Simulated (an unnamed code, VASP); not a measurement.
**One calculation of BAs, two programs**

INCAR

```
PREC = Accurate
ENCUT = 520
EDIFF = 1E-6
ISMEAR = 0
SIGMA = 0.05
LREAL = False
LASPH = True
NELM = 80
ALGO = Normal
ISIF = 2
LWAVE = False
LCHARG = False
GGA = PE
NBANDS = 21
```

The input KPOINTS:

```
Automatic mesh
0
Gamma
  9 9 4
```

Contents of POSCAR:

```
BAs
1.0
    2.4044111616     -2.4044111616      0.0000000000
    2.4044111616      0.0000000000     -2.4044111616
    4.8088223233      4.8088223233      4.8088223233
B As
3 3
Direct
    1.0000000000      0.0000000000      0.0000000000
    0.3333333333      0.3333333333      0.6666666667
    0.6666666667      0.6666666667      0.3333333333
    0.6666666667      0.6666666667      0.0833333333
    1.0000000000      1.0000000000      0.7500000000
    0.3333333333      0.3333333333      0.4166666667
```

Input for the unnamed code:

```yaml
crystal:
  lattice:
    - [2.4044111616, -2.4044111616, 0.0]
    - [2.4044111616, 0.0, -2.4044111616]
    - [4.8088223233, 4.8088223233, 4.8088223233]
  atoms:
    - { symbol: B, position: [1.0, 0.0, 0.0] }
    - { symbol: B, position: [0.3333333333, 0.3333333333, 0.6666666667] }
    - { symbol: B, position: [0.6666666667, 0.6666666667, 0.3333333333] }
    - { symbol: As, position: [0.6666666667, 0.6666666667, 0.0833333333] }
    - { symbol: As, position: [1.0, 1.0, 0.75] }
    - { symbol: As, position: [0.3333333333, 0.3333333333, 0.4166666667] }
basis:
  ecutwfc: 420
kpoints:
  mp_grid: { grid: [9, 9, 4] }
hamiltonian:
  xc: pbe
scf:
  occupations: { method: gaussian, width: 0.05 }
output:
  forces: true
  stress: true
  eigenvalues: true
```

Alike in both runs: task single point; functional PBE; k mesh 9 × 9 × 4; occupations gaussian, width 0.05 eV; no spin polarisation.

|  | VASP | unnamed code |
| --- | --- | --- |
| version | VASP 6.6.1 | unnamed code |
| potentials or method | VASP PAW PBE potentials, release 64 (B, As), cutoff 520 eV | scalar-relativistic, plane waves, PAW |
| valence electrons in the cell | 24 | 54 |

VASP gave:

| Quantity | Value |
| --- | --- |
| gap on the k mesh at the Fermi level (eV) | 1.30 |
| least direct gap on the mesh (eV) | 2.70 |
| pressure (GPa) | 0.6 |

Task: Estimate the unnamed code's values.

Result: gap on the k mesh at the Fermi level (eV): 1.31; least direct gap on the mesh (eV): 2.71; pressure (GPa): 0.0.

VASP's potentials hold 24 valence electrons a cell and the unnamed code's 54, so a difference there can come from the potentials and not from the codes.

Time and hardware:

- unnamed code: 3.8 s of wall time on 2 threads of an Intel Xeon Platinum 8375C (Ice Lake), started by `dft run input.yaml --threads 2 --pin off --max-ram 5120MiB --backend cpu --events-out ev --progress --plain --runs-dir out`.

Each time is that of a single run on a shared host, so it is rough. A run may also have computed things that aren't shown. The unnamed code was a development build.
